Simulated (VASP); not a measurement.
# Ba (Im-3m) in VASP: notebook

The runs below take Ba through single point, relaxation of cell and atoms, with PBEsol.

Everything below comes from runs of VASP 6.6.1. Logs are shortened: lines on timing, memory, paths and dates and some standing lists are left out, and cuts for length are marked.

**1. The cell of the first run**

The structure is cubic, space group Im-3m (No. 229). The conventional cell has a = 4.903 Å, b = 4.903 Å, c = 4.903 Å, α = 90.00°, β = 90.00°, γ = 90.00°. Ba (site symmetry m-3m) has 14 Ba at 4.25 to 4.90 Å within 5.6 Å.

**2. Single point, PBEsol**

File INCAR:

```
PREC = Accurate
ENCUT = 500
EDIFF = 1E-6
ISMEAR = 1
SIGMA = 0.05
LREAL = False
LASPH = True
NELM = 120
ALGO = Normal
ISIF = 2
LWAVE = False
LCHARG = False
GGA = PS
NBANDS = 11
GGA_COMPAT = False
```

File KPOINTS:

```
regular mesh
0
Gamma
  6 6 6
```

File POSCAR:

```
Ba
1.0
   -2.4513722907      2.4513722907      2.4513722907
    2.4513722907     -2.4513722907      2.4513722907
    2.4513722907      2.4513722907     -2.4513722907
Ba
1
Direct
    0.0000000000      0.0000000000      0.0000000000
```

Potentials or basis: VASP PAW PBE potentials, release 64 (Ba_sv).

Run with:

```sh
> cat potpaw_PBE.64/Ba_sv/POTCAR > POTCAR
> mpirun -np 1 vasp_std > vasp.out
```

OUTCAR:

```text
PREC = Accurate
   ENCUT = 500
   EDIFF = 1E-6
   ISMEAR = 1
   LREAL = False
   LASPH = True
   NELM = 120
   ISIF = 2
   GGA = PS

 ion  position               nearest neighbor table
   1  0.000  0.000  0.000-

  LATTYP: Found a body centered cubic cell.
 ALAT       =     4.9027445814

  Lattice vectors:

 A1 = (  -2.4513722907,   2.4513722907,   2.4513722907)
 A2 = (   2.4513722907,  -2.4513722907,   2.4513722907)
 A3 = (   2.4513722907,   2.4513722907,  -2.4513722907)

Analysis of symmetry for initial positions (statically):
=====================================================================
 Subroutine PRICEL returns:
 Original cell was already a primitive cell.

 Routine SETGRP: Setting up the symmetry group for a
 body centered cubic supercell.

 Subroutine GETGRP returns: Found 48 space group operations
 (whereof 48 operations were pure point group operations)
 out of a pool of 48 trial point group operations.

The static configuration has the point symmetry O_h .

Analysis of symmetry for dynamics (positions and initial velocities):
=====================================================================
 Subroutine PRICEL returns:
 Original cell was already a primitive cell.

 Routine SETGRP: Setting up the symmetry group for a
 body centered cubic supercell.

 Subroutine GETGRP returns: Found 48 space group operations
 (whereof 48 operations were pure point group operations)
 out of a pool of 48 trial point group operations.

The dynamic configuration has the point symmetry O_h .

 Subroutine INISYM returns: Found 48 space group operations
 (whereof 48 operations are pure point group operations),
 and found     1 'primitive' translations

----------------------------------------------------------------------------------------

                                     Primitive cell

  volume of cell :      58.9234

  direct lattice vectors                    reciprocal lattice vectors
    -2.451372291  2.451372291  2.451372291     0.000000000  0.203967387  0.203967387
     2.451372291 -2.451372291  2.451372291     0.203967387  0.000000000  0.203967387
     2.451372291  2.451372291 -2.451372291     0.203967387  0.203967387  0.000000000

  length of vectors
     4.245901356  4.245901356  4.245901356     0.288453445  0.288453445  0.288453445

  position of ions in fractional coordinates (direct lattice)
     0.000000000  0.000000000  0.000000000

  ion indices of the primitive-cell ions
   primitive index   ion index
                 1           1

----------------------------------------------------------------------------------------

 KPOINTS: regular mesh

Automatic generation of k-mesh.
 Grid dimensions read from file:
 generate k-points for:    6    6    6

 Generating k-lattice:

  Cartesian coordinates                     Fractional coordinates (reciprocal lattice)
     0.000000000  0.033994564  0.033994564     0.166666667  0.000000000  0.000000000
     0.033994564  0.000000000  0.033994564     0.000000000  0.166666667  0.000000000
     0.033994564  0.033994564  0.000000000     0.000000000  0.000000000  0.166666667

  Length of vectors
     0.048075574  0.048075574  0.048075574

  Shift w.r.t. Gamma in fractional coordinates (k-lattice)
     0.000000000  0.000000000  0.000000000

 Subroutine IBZKPT returns following result:
 ===========================================

 Found     16 irreducible k-points:

 Following reciprocal coordinates:
            Coordinates               Weight
  0.000000  0.000000  0.000000      1.000000
  0.166667  0.000000  0.000000     12.000000
  0.333333  0.000000  0.000000     12.000000
  0.500000  0.000000  0.000000      6.000000
  0.166667  0.166667  0.000000     24.000000
  0.333333  0.166667 -0.000000     48.000000
[... 8 lines left out ...]
  0.500000  0.500000  0.333333     12.000000
  0.500000  0.500000  0.500000      1.000000
   k-points           NKPTS =     16   k-points in BZ     NKDIM =     16   number of bands    NBANDS=     11
   number of dos      NEDOS =    301   number of ions     NIONS =      1
   total plane-waves  NPLWV =  32768
   dimension x,y,z NGX =    32 NGY =   32 NGZ =   32
   dimension x,y,z NGXF=    64 NGYF=   64 NGZF=   64
   ions per type =               1
   NGX,Y,Z   is equivalent  to a cutoff of  12.53, 12.53, 12.53 a.u.
   NGXF,Y,Z  is equivalent  to a cutoff of  25.06, 25.06, 25.06 a.u.
 SYSTEM =  unknown system
   PREC   = accura    normal or accurate (medium, high low for compatibility)
   ISTART =      0    job   : 0-new  1-cont  2-samecut
   ICHARG =      2    charge: 1-file 2-atom 10-const
   ISPIN  =      1    spin polarized calculation?
   LNONCOLLINEAR =      F non collinear calculations
   LSORBIT =      F    spin-orbit coupling
   LASPH  =      T    aspherical Exc in radial PAW
   ENCUT  =  500.0 eV  36.75 Ry    6.06 a.u.   7.74  7.74  7.74*2*pi/ulx,y,z
   NELM   =    120;   NELMIN=  2; NELMDL= -5     # of ELM steps
   EDIFF  = 0.1E-05   stopping-criterion for ELM
   LREAL  =      F    real-space projection
   EDIFFG = 0.1E-04   stopping-criterion for IOM
   NSW    =      0    number of steps for IOM
   IBRION =     -1    ionic relax: 0-MD 1-quasi-New 2-CG
   NFREE  =      0    steps in history (QN), initial steepest desc. (CG)
   ISIF   =      2    stress and relaxation
   ISYM   =      2    0-nonsym 1-usesym 2-fastsym
   POTIM  = 0.5000    time-step for ionic-motion
   TEBEG  =    0.0;   TEEND  =   0.0 temperature during run
   PSTRESS=    0.0 pullay stress
   NELECT =      10.0000    total number of electrons
   NUPDOWN=      -1.0000    fix difference up-down
   EMIN   =  10.00;   EMAX   =-10.00  energy-range for DOS
   EFERMI =   0.00;   METHOD = LEGACY
   ISMEAR =     1;   SIGMA  =   0.05  broadening in eV -4-tet -1-fermi 0-gaus
   EFERMI_NEDOS =   21; number of points for ismear=-14 and -15
   IALGO  =     38    algorithm
   IMIX   =      4    mixing-type and parameters
     AMIX     =   0.40;   BMIX     =  1.00
     AMIX_MAG =   1.60;   BMIX_MAG =  1.00
  volume/ion in A,a.u.               =      58.92       397.63
  Fermi-wavevector in a.u.,A,eV,Ry     =   0.906384  1.712817 11.177621  0.821532
  Thomas-Fermi vector in A             =   2.030065
   LORBIT       =      0    0 simple, 1 ext, 2 COOP (PROOUT), +10 PAW based schemes
   GGA     = PS    functional components
   LHFCALC =     F    Hartree Fock is set to
   AEXX    =    0.0000 exact exchange contribution
   IVDW    =     0    specifies the selected vdW correction
   LEPSILON=     F    determine dielectric tensor
   LRPA    =     F    only Hartree local field effects (RPA)
 non-spin polarized calculation
 Methfessel and Paxton  Order N= 1 SIGMA  =   0.05
  energy-cutoff  :      500.00
  volume of cell :       58.92
 maximum number of plane-waves:      1508
   NGX = 15   NGY = 15   NGZ = 15

 number of electron      10.0000000 magnetization

 Free energy of the ion-electron system (eV)
  ---------------------------------------------------
  ext. energy  EPLUGINS =         0.00000000
  ---------------------------------------------------
  free energy    TOTEN  =        -2.13623563 eV

  energy without entropy =       -2.13713368  energy(sigma->0) =       -2.13653498

 E-fermi :   1.7977     XC(G=0):  -7.7280

 val. band max:        1.7390627901   @ k =  -0.3333   0.3333   0.3333
 cond. band min:       1.8368483927   @ k =   0.3333   0.3333   0.0000
 fundamental gap:      0.0977856026
 Fermi energy:         1.7977499567

 k-point     1 :       0.0000    0.0000    0.0000
  band No.  band energies     occupation
      1     -26.9973      2.00000
      2     -11.8847      2.00000
      3     -11.8847      2.00000
      4     -11.8847      2.00000
      5      -1.0397      2.00000
      6       3.6434      0.00000
      7       3.6434      0.00000
      8       3.6434      0.00000
      9       5.1678      0.00000
     10       5.1678      0.00000
     11       8.8937      0.00000

 k-point     2 :       0.1667    0.0000    0.0000
  band No.  band energies     occupation
      1     -26.9827      2.00000
      2     -12.0386      2.00000
      3     -11.9317      2.00000
      4     -11.8859      2.00000
      5      -0.5050      2.00000
      6       3.2481      0.00000
      7       3.3234      0.00000
      8       4.2133      0.00000
      9       4.7991      0.00000
     10       5.1549      0.00000
     11       9.4020      0.00000

 k-point     3 :       0.3333    0.0000    0.0000
  band No.  band energies     occupation
      1     -26.9535      2.00000
      2     -12.3256      2.00000
      3     -12.0231      2.00000
      4     -11.8884      2.00000
      5       0.5275      2.00000
      6       2.6588     -0.00000
      7       2.8139      0.00000
      8       5.1055      0.00000
      9       5.3939      0.00000
     10       5.7929      0.00000
     11       8.6205      0.00000

 k-point     4 :       0.5000    0.0000    0.0000
  band No.  band energies     occupation
      1     -26.9387      2.00000
      2     -12.4601      2.00000
      3     -12.0677      2.00000
      4     -11.8897      2.00000
      5       0.8081      2.00000
      6       2.4216     -0.00000
      7       3.2316      0.00000
      8       5.1504      0.00000
      9       5.7743      0.00000
     10       7.3619      0.00000
     11       7.6152      0.00000
[... 127 lines left out ...]
 k-point    14 :      -0.3333    0.3333    0.3333
  band No.  band energies     occupation
      1     -26.9184      2.00000
      2     -12.2659      2.00000
      3     -12.1791      2.00000
      4     -12.1791      2.00000
      5       1.4848      2.00000
      6       1.7391      2.07006
      7       4.2935      0.00000
      8       4.2935      0.00000
      9       5.1713      0.00000
     10       5.6560      0.00000
     11      10.1994      0.00000

 k-point    15 :       0.5000    0.5000    0.3333
  band No.  band energies     occupation
      1     -26.9067      2.00000
      2     -12.3267      2.00000
      3     -12.2290      2.00000
      4     -12.1877      2.00000
      5       1.3991      2.00000
      6       1.5083      2.00000
      7       4.3472      0.00000
      8       4.5251      0.00000
      9       6.5038      0.00000
     10       6.9365      0.00000
     11       7.9788      0.00000

 k-point    16 :       0.5000    0.5000    0.5000
  band No.  band energies     occupation
      1     -26.8959      2.00000
      2     -12.2806      2.00000
      3     -12.2806      2.00000
      4     -12.2806      2.00000
      5       1.1209      2.00000
      6       1.1209      2.00000
      7       6.4366      0.00000
      8       6.4366      0.00000
      9       6.4366      0.00000
     10       6.8116      0.00000
     11       6.8116      0.00000

------------------------ aborting loop because EDIFF is reached ----------------------------------------

  FORCE on cell =-STRESS in cart. coord.  units (eV):
  Direction    XX          YY          ZZ          XY          YZ          ZX
  --------------------------------------------------------------------------------------
  -------------------------------------------------------------------------------------
  Total        0.0247465      0.0247465      0.0247465      0.0000000     -0.0000000      0.0000000
  in kB        0.6728783      0.6728783      0.6728783      0.0000000     -0.0000000      0.0000000
  external PRESSURE =       0.6728783 kB  Pullay stress =       0.0000000 kB

 VOLUME and BASIS-vectors are now :
 -----------------------------------------------------------------------------
  energy-cutoff  :      500.00
  volume of cell :       58.92
      direct lattice vectors                 reciprocal lattice vectors
    -2.451372291  2.451372291  2.451372291     0.000000000  0.203967387  0.203967387
     2.451372291 -2.451372291  2.451372291     0.203967387  0.000000000  0.203967387
     2.451372291  2.451372291 -2.451372291     0.203967387  0.203967387  0.000000000

 POSITION                                       TOTAL-FORCE (eV/Angst)
 -----------------------------------------------------------------------------------
      0.00000      0.00000      0.00000         0.000000      0.000000     -0.000000
 -----------------------------------------------------------------------------------
    total drift:                               -0.000000      0.000000     -0.000000

  FREE ENERGIE OF THE ION-ELECTRON SYSTEM (eV)
  ---------------------------------------------------
  free  energy   TOTEN  =        -2.1362356331 eV

  energy  without entropy=       -2.1371336762  energy(sigma->0) =       -2.13653498
```

Wall time 14 s (1 thread of AMD EPYC 7R43 (Zen 3), shared host); peak memory 0.14 GiB.

Results:

```yaml
Free_energy: -2.1362 eV
Pressure: 0.1 GPa
Band_gap_on_the_k_mesh: zero (bands 5 and 6 overlap by 0.72 eV)
```

Caveat: the PAW data sets were made with another functional, which shifts forces and pressure a little; spin-orbit coupling is left out, which moves the levels of the heavy elements.

**3. Relaxation of cell and atoms, PBEsol**

This run uses another cell than the first one, of 62.99 Å³/atom.

File INCAR:

```
PREC = Accurate ; ENCUT = 500
EDIFF = 1E-7 ; ISMEAR = 1
SIGMA = 0.05 ; LREAL = False
LASPH = True ; NELM = 120
ALGO = Normal ; ISIF = 3
LWAVE = False ; LCHARG = False
GGA = PS ; IBRION = 2
NSW = 80 ; EDIFFG = -0.01
GGA_COMPAT = False ; NELMIN = 4
```

KPOINTS is that of step 2.

File POSCAR:

```
Ba
1.0
   -2.5065000000      2.5065000000      2.5065000000
    2.5065000000     -2.5065000000      2.5065000000
    2.5065000000      2.5065000000     -2.5065000000
Ba
1
Direct
    0.0000000000      0.0000000000      0.0000000000
```

Potentials or basis: VASP PAW PBE potentials, release 64 (Ba_sv).

Run with:

```sh
> cat potpaw_PBE.64/Ba_sv/POTCAR > POTCAR
> mpirun -np 1 vasp_std > vasp.out
```

Wall time 33 s (1 thread of AMD EPYC 7R43 (Zen 3), shared host); peak memory 0.15 GiB.

The run converged. Its results:

```
Free energy                           : -2.1363 eV
Relaxed volume                        : 59.22 Å³/atom
Relaxed cell                          : a = 4.253 Å, b = 4.253 Å, c = 4.253 Å, α = 109.47°, β = 109.47°, γ = 109.47°
Space group after relaxing (to 0.1 Å) : Im-3m (No. 229)
Energy gained by relaxing             : 5.9 meV/atom
Ionic steps                           : 3
Pressure after relaxing               : 0.0 GPa
Band gap on the k mesh                : zero (bands 5 and 6 overlap by 0.71 eV)
```

The path:
| step | energy change (eV) | largest force (eV/Å) | pressure (GPa) | volume (Å³) |
| --- | --- | --- | --- | --- |
| 1 | 0.0000 | 0.0000 | -0.47 | 62.99 |
| 2 | -0.0040 | 0.0000 | -0.29 | 61.33 |
| 3 | -0.0059 | 0.0000 | 0.01 | 59.22 |

Final structure:
```xyz
1
Lattice="-2.4555 2.4555 2.4555 2.4555 -2.4555 2.4555 2.4555 2.4555 -2.4555" Properties=species:S:1:pos:R:3 pbc="T T T"
Ba    0.0000    0.0000    0.0000
```

Levels at points of the mesh, in eV from the Fermi level:
```
           k point  band 2  band 3  band 4  band 5  band 6  band 7  band 8  band 9
(0.00, 0.00, 0.00)  -13.69  -13.69  -13.69   -2.83    1.84    1.84    1.84    3.36
(0.50, 0.00, 0.00)  -14.26  -13.87  -13.70   -0.99    0.63    1.42    3.34    3.96
(0.50, 0.50, 0.50)  -14.08  -14.08  -14.08   -0.67   -0.67    4.61    4.61    4.61
```

Caveat: the PAW data sets were made with another functional, which shifts forces and pressure a little; spin-orbit coupling is left out, which moves the levels of the heavy elements.

The gap in the log of VASP goes by the Fermi energy; the results here count the filled bands.